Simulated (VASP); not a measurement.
# MnS in VASP: further runs

MnS is run at these levels: PBE+U; tasks: single point.

Program: VASP 6.6.1. These are calculated values, not measurements. Logs are shortened: lines on timing, memory, paths and dates and some standing lists are left out, and cuts for length are marked.

## Step 1: The cell of the first run

Symmetry: Fm-3m, No. 225, cubic system. Conventional cell: a = 5.309 Å, b = 5.309 Å, c = 5.309 Å, α = 90.00°, β = 90.00°, γ = 90.00°. Within 3.5 Å of Mn (site symmetry m-3m) lie 6 S at 2.65 Å. S (site symmetry m-3m) has 6 Mn at 2.65 Å within 3.5 Å.

## Step 2: Single point, PBE+U, collinear spin, antiferromagnetic start

INCAR reads:

```
  PREC = Accurate
  ENCUT = 520
  EDIFF = 1E-6
  ISMEAR = 0
  SIGMA = 0.05
  LREAL = F
  LASPH = T
  NELM = 150
  ALGO = Normal
  ISIF = 2
  LWAVE = F
  LCHARG = F
  ISPIN = 2
  MAGMOM = 5 -5 0 0
  LORBIT = 11
  LMAXMIX = 4
  LDAU = T
  LDAUTYPE = 2
  LDAUL = 2 -1
  LDAUU = 3.9 0
  LDAUJ = 0 0
  LDAUPRINT = 1
  GGA = PE
  NBANDS = 31
```

KPOINTS reads:

```
Automatic mesh
0
Gamma
  4 4 4
```

POSCAR reads:

```
MnS
1.0
   -2.6543122982     -2.6543122982      5.3086245964
   -5.3086245964     -2.6543122982      2.6543122982
   -2.6543122982     -5.3086245964      2.6543122982
Mn S
2 2
Direct
    0.0000000000      0.0000000000      0.0000000000
    0.5000000000      0.5000000000      0.5000000000
    1.2500000000     -0.7500000000     -0.7500000000
    1.7500000000     -0.2500000000     -0.2500000000
```

Potentials or basis: VASP PAW PBE potentials, release 64 (Mn_pv, S).

Run with:

```sh
$ cat potpaw_PBE.64/Mn_pv/POTCAR potpaw_PBE.64/S/POTCAR > POTCAR
$ mpirun -np 1 vasp_std > vasp.out
```

OUTCAR:

```text
PREC = Accurate
   ENCUT = 520
   EDIFF = 1E-6
   ISMEAR = 0
   LREAL = F
   LASPH = T
   NELM = 150
   ISIF = 2
   ISPIN = 2
   LORBIT = 11
   GGA = PE

 ion  position               nearest neighbor table
   1  0.000  0.000  0.000-   4 2.65   4 2.65   4 2.65   3 2.65   3 2.65   3 2.65
   2  0.500  0.500  0.500-   3 2.65   3 2.65   3 2.65   4 2.65   4 2.65   4 2.65
   3  0.250  0.250  0.250-   1 2.65   1 2.65   1 2.65   2 2.65   2 2.65   2 2.65
   4  0.750  0.750  0.750-   2 2.65   2 2.65   2 2.65   1 2.65   1 2.65   1 2.65

  LATTYP: Found a trigonal (rhomboedric) cell.
 ALAT       =     6.5017107486
 COS(alpha) =     0.8333333333

  Lattice vectors:

 A1 = (  -2.6543122982,  -2.6543122982,   5.3086245964)
 A2 = (  -5.3086245964,  -2.6543122982,   2.6543122982)
 A3 = (  -2.6543122982,  -5.3086245964,   2.6543122982)

Analysis of symmetry for initial positions (statically):
=====================================================================
 Subroutine PRICEL returns following result:

  LATTYP: Found a face centered cubic cell.
 ALAT       =     5.3086245964
[... 12 lines left out ...]
 Subroutine GETGRP returns: Found 12 space group operations
 (whereof 12 operations were pure point group operations)
 out of a pool of 12 trial point group operations.

The static configuration has the point symmetry D_3d.

Analysis of symmetry for dynamics (positions and initial velocities):
=====================================================================
 Subroutine PRICEL returns following result:

  LATTYP: Found a face centered cubic cell.
 ALAT       =     5.3086245964
[... 12 lines left out ...]
 Subroutine GETGRP returns: Found 12 space group operations
 (whereof 12 operations were pure point group operations)
 out of a pool of 12 trial point group operations.

The dynamic configuration has the point symmetry D_3d.

Analysis of structural, dynamic, and magnetic symmetry:
=====================================================================
 Subroutine PRICEL returns following result:

  LATTYP: Found a face centered cubic cell.
 ALAT       =     5.3086245964
[... 12 lines left out ...]
 Subroutine GETGRP returns: Found 12 space group operations
 (whereof 12 operations were pure point group operations)
 out of a pool of 12 trial point group operations.

The overall configuration has the point symmetry D_3d.

 Subroutine INISYM returns: Found 12 space group operations
 (whereof 12 operations are pure point group operations),
 and found     2 'primitive' translations

----------------------------------------------------------------------------------------

                                     Primitive cell

  volume of cell :      37.4012

  direct lattice vectors                    reciprocal lattice vectors
     2.654312298 -2.654312298  0.000000000     0.188372710 -0.188372710  0.188372710
     0.000000000 -2.654312298 -2.654312298    -0.188372710 -0.188372710 -0.188372710
     2.654312298  0.000000000 -2.654312298     0.188372710  0.188372710 -0.188372710

  length of vectors
     3.753764451  3.753764451  3.753764451     0.326271104  0.326271104  0.326271104

  position of ions in fractional coordinates (direct lattice)
     0.000000000  0.000000000  0.000000000
     0.500000000  0.500000000  0.500000000

  ion indices of the primitive-cell ions
   primitive index   ion index
                 1           1
                 2           3

----------------------------------------------------------------------------------------

[... 126 lines left out ...]
  o =  0.0819  v =  0.0000  0.0000  0.0000  0.0000  0.0000 -0.0007  0.0125 -0.0446 -0.0132 -0.9988      0.0000  0.0000  0.0000  0.0000  0.0000  0.0000  0.0000  0.0000  0.0000  0.0000
  o =  0.0819  v =  0.0000  0.0000  0.0000  0.0000  0.0000  0.0148  0.0080  0.9988  0.0069 -0.0446      0.0000  0.0000  0.0000  0.0000  0.0000  0.0000  0.0000  0.0000  0.0000  0.0000
  o =  0.9329  v =  0.6245 -0.1422  0.0327  0.7667  0.0275  0.0000  0.0000  0.0000  0.0000  0.0000      0.0000  0.0000  0.0000  0.0000  0.0000  0.0000  0.0000  0.0000  0.0000  0.0000
  o =  0.9329  v =  0.5248  0.8033  0.0275 -0.2785 -0.0327  0.0000  0.0000  0.0000  0.0000  0.0000      0.0000  0.0000  0.0000  0.0000  0.0000  0.0000  0.0000  0.0000  0.0000  0.0000
  o =  0.9331  v = -0.5774  0.5774 -0.0000  0.5774 -0.0000  0.0000  0.0000  0.0000  0.0000  0.0000      0.0000  0.0000  0.0000  0.0000  0.0000  0.0000  0.0000  0.0000  0.0000  0.0000
  o =  0.9519  v =  0.0349  0.0184 -0.9986  0.0165  0.0303  0.0000  0.0000  0.0000  0.0000  0.0000      0.0000  0.0000  0.0000  0.0000  0.0000  0.0000  0.0000  0.0000  0.0000  0.0000
  o =  0.9519  v = -0.0011  0.0297  0.0303 -0.0307  0.9986  0.0000  0.0000  0.0000  0.0000  0.0000      0.0000  0.0000  0.0000  0.0000  0.0000  0.0000  0.0000  0.0000  0.0000  0.0000

atom =   2  type =  1  l = 2

 onsite density matrix

spin component  1

  0.0139  0.0000  0.0010  0.0000 -0.0000
  0.0000  0.0139  0.0005 -0.0000 -0.0009
  0.0010  0.0005  0.0819  0.0005 -0.0000
  0.0000 -0.0000  0.0005  0.0139  0.0009
 -0.0000 -0.0009 -0.0000  0.0009  0.0819

spin component  2

  0.9330 -0.0001 -0.0007 -0.0001  0.0000
 -0.0001  0.9330 -0.0003  0.0001  0.0006
 -0.0007 -0.0003  0.9519 -0.0003  0.0000
 -0.0001  0.0001 -0.0003  0.9330 -0.0006
  0.0000  0.0006  0.0000 -0.0006  0.9519

 occupancies and eigenvectors

  o =  0.0139  v =  0.5774 -0.5774 -0.0000 -0.5774  0.0000  0.0000  0.0000  0.0000  0.0000  0.0000      0.0000  0.0000  0.0000  0.0000  0.0000  0.0000  0.0000  0.0000  0.0000  0.0000
  o =  0.0139  v = -0.6912  0.0305  0.0154 -0.7217  0.0097  0.0000  0.0000  0.0000  0.0000  0.0000      0.0000  0.0000  0.0000  0.0000  0.0000  0.0000  0.0000  0.0000  0.0000  0.0000
  o =  0.0139  v =  0.4343  0.8158 -0.0097 -0.3815  0.0154  0.0000  0.0000  0.0000  0.0000  0.0000      0.0000  0.0000  0.0000  0.0000  0.0000  0.0000  0.0000  0.0000  0.0000  0.0000
  o =  0.0819  v = -0.0011  0.0123 -0.0750 -0.0134 -0.9970  0.0000  0.0000  0.0000  0.0000  0.0000      0.0000  0.0000  0.0000  0.0000  0.0000  0.0000  0.0000  0.0000  0.0000  0.0000
  o =  0.0819  v =  0.0148  0.0084  0.9970  0.0064 -0.0750  0.0000  0.0000  0.0000  0.0000  0.0000      0.0000  0.0000  0.0000  0.0000  0.0000  0.0000  0.0000  0.0000  0.0000  0.0000
  o =  0.9329  v =  0.0000  0.0000  0.0000  0.0000  0.0000  0.0715  0.7395  0.0037 -0.6680 -0.0426      0.0000  0.0000  0.0000  0.0000  0.0000  0.0000  0.0000  0.0000  0.0000  0.0000
  o =  0.9329  v =  0.0000  0.0000  0.0000  0.0000  0.0000  0.8126  0.3444  0.0426  0.4682  0.0037      0.0000  0.0000  0.0000  0.0000  0.0000  0.0000  0.0000  0.0000  0.0000  0.0000
  o =  0.9331  v =  0.0000  0.0000  0.0000  0.0000  0.0000 -0.5774  0.5774 -0.0000  0.5774  0.0000      0.0000  0.0000  0.0000  0.0000  0.0000  0.0000  0.0000  0.0000  0.0000  0.0000
  o =  0.9519  v =  0.0000  0.0000  0.0000  0.0000  0.0000  0.0348  0.0192 -0.9974  0.0157  0.0578      0.0000  0.0000  0.0000  0.0000  0.0000  0.0000  0.0000  0.0000  0.0000  0.0000
  o =  0.9519  v =  0.0000  0.0000  0.0000  0.0000  0.0000 -0.0020  0.0292  0.0578 -0.0312  0.9974      0.0000  0.0000  0.0000  0.0000  0.0000  0.0000  0.0000  0.0000  0.0000  0.0000

 number of electron      37.9999996 magnetization      -0.0000000

 Free energy of the ion-electron system (eV)
  ---------------------------------------------------
  ext. energy  EPLUGINS =         0.00000000
  ---------------------------------------------------
  free energy    TOTEN  =       -26.02845525 eV

  energy without entropy =      -26.02845525  energy(sigma->0) =      -26.02845525

 E-fermi :   5.5457     XC(G=0): -10.3278

 val. band max:        5.1489299298   @ k =   0.5000   0.5000   0.5000
 cond. band min:       7.4129532535   @ k =   0.5000   0.5000   0.0000
 fundamental gap:      2.2640233237
 Fermi energy:         5.5456744966

 spin component 1

 k-point     1 :       0.0000    0.0000    0.0000
  band No.  band energies     occupation
      1     -44.8705      1.00000
      2     -44.8633      1.00000
      3     -44.8633      1.00000
      4     -40.0016      1.00000
      5     -40.0004      1.00000
      6     -40.0004      1.00000
[... 431 lines left out ...]
     30      13.7263      0.00000
     31      13.7529      0.00000
 Fermi energy:         5.5456744966

 spin component 2

 k-point     1 :       0.0000    0.0000    0.0000
  band No.  band energies     occupation
      1     -44.8705      1.00000
      2     -44.8633      1.00000
      3     -44.8633      1.00000
      4     -40.0016      1.00000
      5     -40.0004      1.00000
      6     -40.0004      1.00000
[... 431 lines left out ...]
     30      13.7264      0.00000
     31      13.7529      0.00000

------------------------ aborting loop because EDIFF is reached ----------------------------------------

  FORCE on cell =-STRESS in cart. coord.  units (eV):
  Direction    XX          YY          ZZ          XY          YZ          ZX
  --------------------------------------------------------------------------------------
  -------------------------------------------------------------------------------------
  Total       -0.7909506     -0.7909506     -0.7909506     -0.1236482      0.1236482      0.1236482
  in kB      -16.9411902    -16.9411902    -16.9411902     -2.6483916      2.6483916      2.6483916
  external PRESSURE =     -16.9411902 kB  Pullay stress =       0.0000000 kB

 VOLUME and BASIS-vectors are now :
 -----------------------------------------------------------------------------
  energy-cutoff  :      520.00
  volume of cell :       74.80
      direct lattice vectors                 reciprocal lattice vectors
    -2.654312298 -2.654312298  5.308624596     0.094186355  0.094186355  0.282559065
    -5.308624596 -2.654312298  2.654312298    -0.282559065  0.094186355 -0.094186355
    -2.654312298 -5.308624596  2.654312298     0.094186355 -0.282559065 -0.094186355

 POSITION                                       TOTAL-FORCE (eV/Angst)
 -----------------------------------------------------------------------------------
      0.00000      0.00000      0.00000         0.000000      0.000000      0.000000
     -5.30862     -5.30862      5.30862         0.000000      0.000000     -0.000000
     -2.65431     -2.65431      2.65431        -0.000000     -0.000000      0.000000
     -7.96294     -7.96294      7.96294        -0.000000      0.000000     -0.000000
 -----------------------------------------------------------------------------------
    total drift:                                0.000000      0.000000      0.000000

  FREE ENERGIE OF THE ION-ELECTRON SYSTEM (eV)
  ---------------------------------------------------
  free  energy   TOTEN  =       -26.0284552469 eV

  energy  without entropy=      -26.0284552469  energy(sigma->0) =      -26.02845525

 total charge

# of ion       s       p       d       tot
------------------------------------------
    1        0.204   6.149   4.892  11.244
    2        0.204   6.149   4.892  11.244
    3        1.320   2.438   0.000   3.758
    4        1.320   2.438   0.000   3.758
--------------------------------------------------
tot          3.048  17.174   9.783  30.005

 magnetization (x)

# of ion       s       p       d       tot
------------------------------------------
    1        0.027   0.020   4.488   4.535
    2       -0.027  -0.020  -4.488  -4.535
    3        0.000   0.000   0.000   0.000
    4        0.000   0.000   0.000   0.000
--------------------------------------------------
tot          0.000   0.000   0.000   0.000
```

It took 62 s on 1 thread of Intel Xeon 6975P-C (Granite Rapids), shared host; peak memory 0.41 GiB.

The run converged, but its numbers aren't listed here, since they failed a check.

Caveat: the k points lie up to 0.49 Å⁻¹ apart; the result breaks the symmetry of the cell; the antiferromagnetic order is the one typed at the start, and another may lie lower.

## Step 3: Single point, PBE+U, collinear spin, antiferromagnetic start

INCAR reads:

```
PREC = Accurate
ENCUT = 520
EDIFF = 1E-6
ISMEAR = 0
SIGMA = 0.05
LREAL = F
LASPH = T
NELM = 150
ALGO = Normal
ISIF = 2
LWAVE = F
LCHARG = F
ISPIN = 2
MAGMOM = 5 -5 0 0
LORBIT = 11
LMAXMIX = 4
LDAU = T
LDAUTYPE = 2
LDAUL = 2 -1
LDAUU = 3.9 0
LDAUJ = 0 0
LDAUPRINT = 1
GGA = PE
NBANDS = 31
```

KPOINTS reads:

```
Automatic mesh
0
Gamma
  6 6 4
```

POSCAR reads:

```
MnS
1.0
    0.0000000000      2.6543122982     -2.6543122982
    0.0000000000      2.6543122982      2.6543122982
    5.3086245964      0.0000000000      0.0000000000
Mn S
2 2
Direct
    0.0000000000      0.0000000000      0.0000000000
    0.5000000000      0.5000000000      0.5000000000
    0.0000000000      1.0000000000      0.5000000000
    0.5000000000      1.5000000000      1.0000000000
```

Potentials or basis: VASP PAW PBE potentials, release 64 (Mn_pv, S).

Run with:

```sh
$ cat potpaw_PBE.64/Mn_pv/POTCAR potpaw_PBE.64/S/POTCAR > POTCAR
$ mpirun -np 1 vasp_std > vasp.out
```

OUTCAR:

```text
PREC = Accurate
   ENCUT = 520
   EDIFF = 1E-6
   ISMEAR = 0
   LREAL = F
   LASPH = T
   NELM = 150
   ISIF = 2
   ISPIN = 2
   LORBIT = 11
   GGA = PE

 ion  position               nearest neighbor table
   1  0.000  0.000  0.000-   3 2.65   4 2.65   3 2.65   4 2.65   4 2.65   4 2.65
   2  0.500  0.500  0.500-   3 2.65   4 2.65   4 2.65   3 2.65   3 2.65   3 2.65
   3  0.000  0.000  0.500-   1 2.65   2 2.65   1 2.65   2 2.65   2 2.65   2 2.65
   4  0.500  0.500  0.000-   1 2.65   2 2.65   2 2.65   1 2.65   1 2.65   1 2.65

  LATTYP: Found a simple tetragonal cell.
 ALAT       =     3.7537644509
 C/A-ratio  =     1.4142135624

  Lattice vectors:

 A1 = (   0.0000000000,   2.6543122982,  -2.6543122982)
 A2 = (   0.0000000000,   2.6543122982,   2.6543122982)
 A3 = (   5.3086245964,   0.0000000000,   0.0000000000)

Analysis of symmetry for initial positions (statically):
=====================================================================
 Subroutine PRICEL returns following result:

  LATTYP: Found a face centered cubic cell.
 ALAT       =     5.3086245964
[... 12 lines left out ...]
 Subroutine GETGRP returns: Found 16 space group operations
 (whereof 16 operations were pure point group operations)
 out of a pool of 16 trial point group operations.

The static configuration has the point symmetry D_4h.

Analysis of symmetry for dynamics (positions and initial velocities):
=====================================================================
 Subroutine PRICEL returns following result:

  LATTYP: Found a face centered cubic cell.
 ALAT       =     5.3086245964
[... 12 lines left out ...]
 Subroutine GETGRP returns: Found 16 space group operations
 (whereof 16 operations were pure point group operations)
 out of a pool of 16 trial point group operations.

The dynamic configuration has the point symmetry D_4h.
[... 233 lines left out ...]

 number of electron      38.0000063 magnetization      -0.0000000

 Free energy of the ion-electron system (eV)
  ---------------------------------------------------
  ext. energy  EPLUGINS =         0.00000000
  ---------------------------------------------------
  free energy    TOTEN  =       -26.00811072 eV

  energy without entropy =      -26.00811072  energy(sigma->0) =      -26.00811072

 E-fermi :   5.9760     XC(G=0): -10.3293

 val. band max:        5.6655543168   @ k =   0.5000   0.0000   0.5000
 cond. band min:       6.7091384102   @ k =   0.5000   0.5000   0.0000
 fundamental gap:      1.0435840934
 Fermi energy:         5.9760160862

 spin component 1

 k-point     1 :       0.0000    0.0000    0.0000
  band No.  band energies     occupation
      1     -44.9631      1.00000
      2     -44.9578      1.00000
      3     -44.9578      1.00000
      4     -40.0615      1.00000
      5     -40.0549      1.00000
      6     -40.0549      1.00000
[... 1625 lines left out ...]
     30      12.2643      0.00000
     31      13.9957      0.00000

 [... further k-points ...]

------------------------ aborting loop because EDIFF is reached ----------------------------------------

  FORCE on cell =-STRESS in cart. coord.  units (eV):
  Direction    XX          YY          ZZ          XY          YZ          ZX
  --------------------------------------------------------------------------------------
  -------------------------------------------------------------------------------------
  Total       -0.5143760     -0.5094208     -0.5094208      0.0000000      0.0000000      0.0000000
  in kB      -11.0173005    -10.9111666    -10.9111666      0.0000000      0.0000000      0.0000000
  external PRESSURE =     -10.9465446 kB  Pullay stress =       0.0000000 kB

 VOLUME and BASIS-vectors are now :
 -----------------------------------------------------------------------------
  energy-cutoff  :      520.00
  volume of cell :       74.80
      direct lattice vectors                 reciprocal lattice vectors
     0.000000000  2.654312298 -2.654312298     0.000000000  0.188372710 -0.188372710
     0.000000000  2.654312298  2.654312298     0.000000000  0.188372710  0.188372710
     5.308624596  0.000000000  0.000000000     0.188372710  0.000000000  0.000000000

 POSITION                                       TOTAL-FORCE (eV/Angst)
 -----------------------------------------------------------------------------------
      0.00000      0.00000      0.00000        -0.000000     -0.000000     -0.000000
      2.65431      2.65431      0.00000         0.000000     -0.000000     -0.000000
      2.65431      0.00000      0.00000        -0.000000      0.000000      0.000000
      0.00000      2.65431      0.00000        -0.000000      0.000000      0.000000
 -----------------------------------------------------------------------------------
    total drift:                                0.000000      0.000000      0.000000

  FREE ENERGIE OF THE ION-ELECTRON SYSTEM (eV)
  ---------------------------------------------------
  free  energy   TOTEN  =       -26.0081107184 eV

  energy  without entropy=      -26.0081107184  energy(sigma->0) =      -26.00811072

 total charge

# of ion       s       p       d       tot
------------------------------------------
    1        0.209   6.152   4.875  11.237
    2        0.209   6.152   4.875  11.237
    3        1.321   2.439   0.000   3.760
    4        1.321   2.439   0.000   3.760
--------------------------------------------------
tot          3.061  17.183   9.750  29.994

 magnetization (x)

# of ion       s       p       d       tot
------------------------------------------
    1        0.041   0.033   4.514   4.588
    2       -0.041  -0.033  -4.514  -4.588
    3       -0.006  -0.018   0.000  -0.024
    4        0.006   0.018   0.000   0.024
--------------------------------------------------
tot          0.000   0.000   0.000   0.000
```

Wall time 47 s (1 thread of Intel Xeon 6975P-C (Granite Rapids), shared host); peak memory 0.26 GiB.

Results:

| Property | Result |
| --- | --- |
| Free energy | -26.0081 eV |
| Pressure | -1.1 GPa |
| Band gap on the k mesh | 1.04 eV |
| Net moment | 0.00 μB per cell |
| Site moments | Mn +4.59, -4.59; S -0.02, +0.02 μB |
| Valence electrons inside the program's atomic spheres | Mn 11.24; S 3.76 |

Eigenvalues of the final occupation matrices:
```csv
site,spin,trace,eigenvalues
site 1 d,1,4.71,0.93 0.93 0.93 0.95 0.95
site 1 d,2,0.18,0.01 0.01 0.01 0.07 0.07
site 2 d,1,0.18,0.01 0.01 0.01 0.07 0.07
site 2 d,2,4.71,0.93 0.93 0.93 0.95 0.95
```

Caveat: the antiferromagnetic order is the one typed at the start, and another may lie lower.

(Part 1 of 2 ends here.)
